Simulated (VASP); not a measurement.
# V (R-3m) in VASP: further runs

V is run at these levels: PBE; tasks: single point, relaxation of cell and atoms.

Program: VASP 6.6.1. These are calculated values, not measurements. Logs are shortened: lines on timing, memory, paths and dates and some standing lists are left out, and cuts for length are marked.

## Step 1: The cell of the first run

The typed cell holds 1 atom: a = 2.595 Å, b = 2.595 Å, c = 2.595 Å, α = 109.45°, β = 109.45°, γ = 109.45°.

## Step 2: Single point, PBE

INCAR reads:

```
PREC = Accurate ; ENCUT = 500
EDIFF = 1E-6 ; ISMEAR = 0
SIGMA = 0.1 ; LREAL = F
LASPH = T ; NELM = 120
ALGO = Normal ; ISIF = 2
LWAVE = F ; LCHARG = T
GGA = PE ; LELF = T
LVHAR = T ; NBANDS = 12
GGA_COMPAT = F
```

KPOINTS reads:

```
Automatic mesh
0
Gamma
  27 27 27
```

POSCAR reads:

```
V
1.0
    2.1182668109      1.2229819135      0.8656732664
   -2.1182668109      1.2229819135      0.8656732664
    0.0000000000     -2.4459638270      0.8656732664
V
1
Direct
    0.0000000000      0.0000000000      0.0000000000
```

Potentials or basis: VASP PAW PBE potentials, release 64 (V_sv).

Command:

```bash
cat potpaw_PBE.64/V_sv/POTCAR > POTCAR
mpirun -np 1 vasp_std > vasp.out
```

OUTCAR:

```text
PREC = Accurate
   ENCUT = 500
   EDIFF = 1E-6
   ISMEAR = 0
   LREAL = F
   LASPH = T
   NELM = 120
   ISIF = 2
   GGA = PE

 ion  position               nearest neighbor table
   1  0.000  0.000  0.000-

  LATTYP: Found a trigonal (rhomboedric) cell.
 ALAT       =     2.5946347040
 COS(alpha) =    -0.3330267787

  Lattice vectors:

 A1 = (   2.1182668109,   1.2229819135,   0.8656732664)
 A2 = (  -2.1182668109,   1.2229819135,   0.8656732664)
 A3 = (   0.0000000000,  -2.4459638270,   0.8656732664)

Analysis of symmetry for initial positions (statically):
=====================================================================
 Subroutine PRICEL returns:
 Original cell was already a primitive cell.

 Routine SETGRP: Setting up the symmetry group for a
 trigonal (rhombohedral) supercell.

 Subroutine GETGRP returns: Found 12 space group operations
 (whereof 12 operations were pure point group operations)
 out of a pool of 12 trial point group operations.

The static configuration has the point symmetry D_3d.

Analysis of symmetry for dynamics (positions and initial velocities):
=====================================================================
 Subroutine PRICEL returns:
 Original cell was already a primitive cell.

 Routine SETGRP: Setting up the symmetry group for a
 trigonal (rhombohedral) supercell.

 Subroutine GETGRP returns: Found 12 space group operations
 (whereof 12 operations were pure point group operations)
 out of a pool of 12 trial point group operations.

The dynamic configuration has the point symmetry D_3d.

 Subroutine INISYM returns: Found 12 space group operations
 (whereof 12 operations are pure point group operations),
 and found     1 'primitive' translations

----------------------------------------------------------------------------------------

                                     Primitive cell

  volume of cell :      13.4557

  direct lattice vectors                    reciprocal lattice vectors
     2.118266811  1.222981913  0.865673266     0.236042031  0.136278930  0.385056749
    -2.118266811  1.222981913  0.865673266    -0.236042031  0.136278930  0.385056749
     0.000000000 -2.445963827  0.865673266     0.000000000 -0.272557860  0.385056749

  length of vectors
     2.594634704  2.594634704  2.594634704     0.471758929  0.471758929  0.471758929

  position of ions in fractional coordinates (direct lattice)
     0.000000000  0.000000000  0.000000000

  ion indices of the primitive-cell ions
   primitive index   ion index
                 1           1

----------------------------------------------------------------------------------------

 KPOINTS: Automatic mesh

Automatic generation of k-mesh.
 Grid dimensions read from file:
 generate k-points for:   27   27   27

 Generating k-lattice:

  Cartesian coordinates                     Fractional coordinates (reciprocal lattice)
     0.008742297  0.005047368  0.014261361     0.037037037  0.000000000 -0.000000000
    -0.008742297  0.005047368  0.014261361     0.000000000  0.037037037 -0.000000000
     0.000000000 -0.010094736  0.014261361    -0.000000000 -0.000000000  0.037037037

  Length of vectors
     0.017472553  0.017472553  0.017472553

  Shift w.r.t. Gamma in fractional coordinates (k-lattice)
     0.000000000  0.000000000  0.000000000

 Subroutine IBZKPT returns following result:
 ===========================================

 Found   1834 irreducible k-points:

 Following reciprocal coordinates:
            Coordinates               Weight
  0.000000  0.000000  0.000000      1.000000
  0.037037 -0.000000  0.000000      6.000000
  0.074074 -0.000000  0.000000      6.000000
  0.111111 -0.000000  0.000000      6.000000
  0.148148 -0.000000  0.000000      6.000000
  0.185185  0.000000  0.000000      6.000000
[... 16 lines left out ...]
  0.333333  0.037037  0.000000     12.000000
  0.370370  0.037037  0.000000     12.000000
 [... further k-points ...]
   k-points           NKPTS =   1834   k-points in BZ     NKDIM =   1834   number of bands    NBANDS=     12
   number of dos      NEDOS =    301   number of ions     NIONS =      1
   total plane-waves  NPLWV =   8000
   dimension x,y,z NGX =    20 NGY =   20 NGZ =   20
   dimension x,y,z NGXF=    40 NGYF=   40 NGZF=   40
   ions per type =               1
   NGX,Y,Z   is equivalent  to a cutoff of  12.81, 12.81, 12.81 a.u.
   NGXF,Y,Z  is equivalent  to a cutoff of  25.63, 25.63, 25.63 a.u.
 SYSTEM =  unknown system
   PREC   = accura    normal or accurate (medium, high low for compatibility)
   ISTART =      0    job   : 0-new  1-cont  2-samecut
   ICHARG =      2    charge: 1-file 2-atom 10-const
   ISPIN  =      1    spin polarized calculation?
   LNONCOLLINEAR =      F non collinear calculations
   LSORBIT =      F    spin-orbit coupling
   LASPH  =      T    aspherical Exc in radial PAW
   ENCUT  =  500.0 eV  36.75 Ry    6.06 a.u.   4.73  4.73  4.73*2*pi/ulx,y,z
   NELM   =    120;   NELMIN=  2; NELMDL= -5     # of ELM steps
   EDIFF  = 0.1E-05   stopping-criterion for ELM
   LREAL  =      F    real-space projection
   EDIFFG = 0.1E-04   stopping-criterion for IOM
   NSW    =      0    number of steps for IOM
   IBRION =     -1    ionic relax: 0-MD 1-quasi-New 2-CG
   NFREE  =      0    steps in history (QN), initial steepest desc. (CG)
   ISIF   =      2    stress and relaxation
   ISYM   =      2    0-nonsym 1-usesym 2-fastsym
   POTIM  = 0.5000    time-step for ionic-motion
   TEBEG  =    0.0;   TEEND  =   0.0 temperature during run
   PSTRESS=    0.0 pullay stress
   NELECT =      13.0000    total number of electrons
   NUPDOWN=      -1.0000    fix difference up-down
   EMIN   =  10.00;   EMAX   =-10.00  energy-range for DOS
   EFERMI =   0.00;   METHOD = LEGACY
   ISMEAR =     0;   SIGMA  =   0.10  broadening in eV -4-tet -1-fermi 0-gaus
   EFERMI_NEDOS =   21; number of points for ismear=-14 and -15
   IALGO  =     38    algorithm
   IMIX   =      4    mixing-type and parameters
     AMIX     =   0.40;   BMIX     =  1.00
     AMIX_MAG =   1.60;   BMIX_MAG =  1.00
  volume/ion in A,a.u.               =      13.46        90.80
  Fermi-wavevector in a.u.,A,eV,Ry     =   1.618405  3.058343 35.636866  2.619236
  Thomas-Fermi vector in A             =   2.712674
   LORBIT       =      0    0 simple, 1 ext, 2 COOP (PROOUT), +10 PAW based schemes
   GGA     = PE    functional components
   LHFCALC =     F    Hartree Fock is set to
   AEXX    =    0.0000 exact exchange contribution
   IVDW    =     0    specifies the selected vdW correction
   LEPSILON=     F    determine dielectric tensor
   LRPA    =     F    only Hartree local field effects (RPA)
 non-spin polarized calculation
 Gauss-broadening in eV      SIGMA  =   0.10
  energy-cutoff  :      500.00
  volume of cell :       13.46
 maximum number of plane-waves:       370
   NGX =  9   NGY =  9   NGZ =  9

 number of electron      12.9999990 magnetization

 Free energy of the ion-electron system (eV)
  ---------------------------------------------------
  ext. energy  EPLUGINS =         0.00000000
  ---------------------------------------------------
  free energy    TOTEN  =        -8.99605360 eV

  energy without entropy =       -8.98708137  energy(sigma->0) =       -8.99156749

 E-fermi :   9.7196     XC(G=0): -12.9104

 val. band max:        9.7180816442   @ k =  -0.2593   0.4074   0.1111
 cond. band min:       9.7202766170   @ k =   0.4444   0.3704   0.1852
 fundamental gap:      0.0021949728
 Fermi energy:         9.7196285440

 k-point     1 :       0.0000    0.0000    0.0000
  band No.  band energies     occupation
      1     -54.0000      2.00000
      2     -27.3007      2.00000
      3     -27.2982      2.00000
      4     -27.2982      2.00000
      5       3.1313      2.00000
      6      10.1273      0.00000
      7      10.1273      0.00000
      8      10.1386      0.00000
      9      12.1431      0.00000
     10      12.1431      0.00000
     11      30.2072      0.00000
     12      30.2072      0.00000

 k-point     2 :       0.0370   -0.0000    0.0000
  band No.  band energies     occupation
      1     -53.9974      2.00000
      2     -27.3129      2.00000
      3     -27.3029      2.00000
      4     -27.2984      2.00000
      5       3.1870      2.00000
      6      10.1034      0.00000
      7      10.1258      0.00000
      8      10.1750      0.00000
      9      12.1146      0.00000
     10      12.1445      0.00000
     11      30.1087      0.00000
     12      30.2162      0.00000

 k-point     3 :       0.0741   -0.0000    0.0000
  band No.  band energies     occupation
      1     -53.9896      2.00000
      2     -27.3502      2.00000
      3     -27.3144      2.00000
      4     -27.2987      2.00000
      5       3.3524      2.00000
      6      10.0335      0.00001
      7      10.1088      0.00000
      8      10.2924      0.00000
      9      12.0380      0.00000
     10      12.1494      0.00000
     11      29.8125      0.00000
     12      30.1808      0.00000
[... 286 lines left out ...]
 k-point    23 :       0.3333    0.0370    0.0000
  band No.  band energies     occupation
      1     -53.8414      2.00000
      2     -28.0242      2.00000
      3     -27.5266      2.00000
      4     -27.3090      2.00000
      5       6.3542      2.00000
      6       8.8690      2.00000
      7       9.9354      0.00228
      8      12.0056      0.00000
      9      12.4160      0.00000
     10      12.9717      0.00000
     11      22.6250      0.00000
     12      26.6249      0.00000

 k-point    24 :       0.3704    0.0370    0.0000
  band No.  band energies     occupation
      1     -53.8246      2.00000
      2     -28.0967      2.00000
      3     -27.5506      2.00000
      4     -27.3096      2.00000
      5       6.5032      2.00000
      6       8.7521      2.00000
      7      10.3105      0.00000
      8      12.0809      0.00000
      9      12.4690      0.00000
     10      13.3490      0.00000
     11      21.5718      0.00000
     12      26.1858      0.00000

 [... further k-points ...]

------------------------ aborting loop because EDIFF is reached ----------------------------------------

  FORCE on cell =-STRESS in cart. coord.  units (eV):
  Direction    XX          YY          ZZ          XY          YZ          ZX
  --------------------------------------------------------------------------------------
  -------------------------------------------------------------------------------------
  Total        0.0127585      0.0127585      0.0089117      0.0000000      0.0000000      0.0000000
  in kB        1.5191573      1.5191573      1.0611183      0.0000000      0.0000000      0.0000000
  external PRESSURE =       1.3664776 kB  Pullay stress =       0.0000000 kB

 VOLUME and BASIS-vectors are now :
 -----------------------------------------------------------------------------
  energy-cutoff  :      500.00
  volume of cell :       13.46
      direct lattice vectors                 reciprocal lattice vectors
     2.118266811  1.222981913  0.865673266     0.236042031  0.136278930  0.385056749
    -2.118266811  1.222981913  0.865673266    -0.236042031  0.136278930  0.385056749
     0.000000000 -2.445963827  0.865673266     0.000000000 -0.272557860  0.385056749

 POSITION                                       TOTAL-FORCE (eV/Angst)
 -----------------------------------------------------------------------------------
      0.00000      0.00000      0.00000         0.000000     -0.000000      0.000000
 -----------------------------------------------------------------------------------
    total drift:                               -0.000000      0.000000     -0.000000

  FREE ENERGIE OF THE ION-ELECTRON SYSTEM (eV)
  ---------------------------------------------------
  free  energy   TOTEN  =        -8.9960536034 eV

  energy  without entropy=       -8.9870813743  energy(sigma->0) =       -8.99156749
```

It took 5 min on 1 thread of Oxide Virtual Turin-like, shared host; peak memory 0.34 GiB.

Results:

| Quantity | Value |
| --- | --- |
| Free energy | -8.9961 eV |
| Pressure | 0.1 GPa |
| Band gap on the k mesh | zero (an odd number of electrons rules out a gap without spin polarisation) |

## Step 3: Relaxation of cell and atoms, PBE

INCAR reads:

```
SYSTEM = V
PREC = Accurate
ENCUT = 500
EDIFF = 1E-7
ISMEAR = 0
SIGMA = 0.1
LREAL = .False.
LASPH = .True.
NELM = 120
ALGO = Normal
ISIF = 3
LWAVE = .False.
LCHARG = .False.
GGA = PE
IBRION = 2
NSW = 100
EDIFFG = -0.01
GGA_COMPAT = .False.
NELMIN = 4
```

KPOINTS reads:

```
regular mesh
0
Gamma
  27 27 27
  0 0 0
```

POSCAR reads:

```
V
1.0
    2.0846512442      1.2035739570      0.8928118947
   -2.0846512442      1.2035739570      0.8928118947
    0.0000000000     -2.4071479140      0.8928118947
V
1
Direct
    0.0000000000      0.0000000000      0.0000000000
```

Potentials or basis: VASP PAW PBE potentials, release 64 (V_sv).

Command:

```bash
cat potpaw_PBE.64/V_sv/POTCAR > POTCAR
mpirun -np 1 vasp_std > vasp.out
```

Wall time 17 min (1 thread of Oxide Virtual Turin-like, shared host); peak memory 0.34 GiB.

It converged, with:

| Item | Value |
| --- | --- |
| Free energy | -8.9958 eV |
| Relaxed volume | 13.46 Å³/atom |
| Relaxed cell | a = 2.594 Å, b = 2.594 Å, c = 2.594 Å, α = 109.42°, β = 109.42°, γ = 109.42° |
| Space group after relaxing (to 0.1 Å) | Im-3m (No. 229) |
| Energy gained by relaxing | 3.7 meV/atom |
| Ionic steps | 8 |
| Pressure after relaxing | 0.0 GPa |
| Band gap on the k mesh | zero (an odd number of electrons rules out a gap without spin polarisation) |

Step by step:
```csv
step,energy change (eV),largest force (eV/Å),pressure (GPa),volume (Å³)
1,0.0000,0.0000,0.35,13.44
2,-0.0018,0.0000,-0.44,13.50
3,-0.0028,0.0000,-1.49,13.57
4,-0.0036,0.0000,-0.17,13.48
5,-0.0036,0.0000,0.26,13.45
6,-0.0036,0.0000,0.19,13.45
7,-0.0037,0.0000,0.12,13.46
8,-0.0037,0.0000,0.01,13.46
```

Final structure:
```xyz
1
Lattice="2.1173 1.2224 0.8670 -2.1173 1.2224 0.8670 0.0000 -2.4448 0.8670" Properties=species:S:1:pos:R:3 pbc="T T T"
V     0.0000    0.0000    0.0000
```

Levels at points of the mesh, in eV from the Fermi level:
| k point | band 3 | band 4 | band 5 | band 6 | band 7 | band 8 | band 9 | band 10 |
| --- | --- | --- | --- | --- | --- | --- | --- | --- |
| (0.00, 0.00, 0.00) | -37.02 | -37.02 | -6.59 | 0.40 | 0.40 | 0.43 | 2.42 | 2.42 |
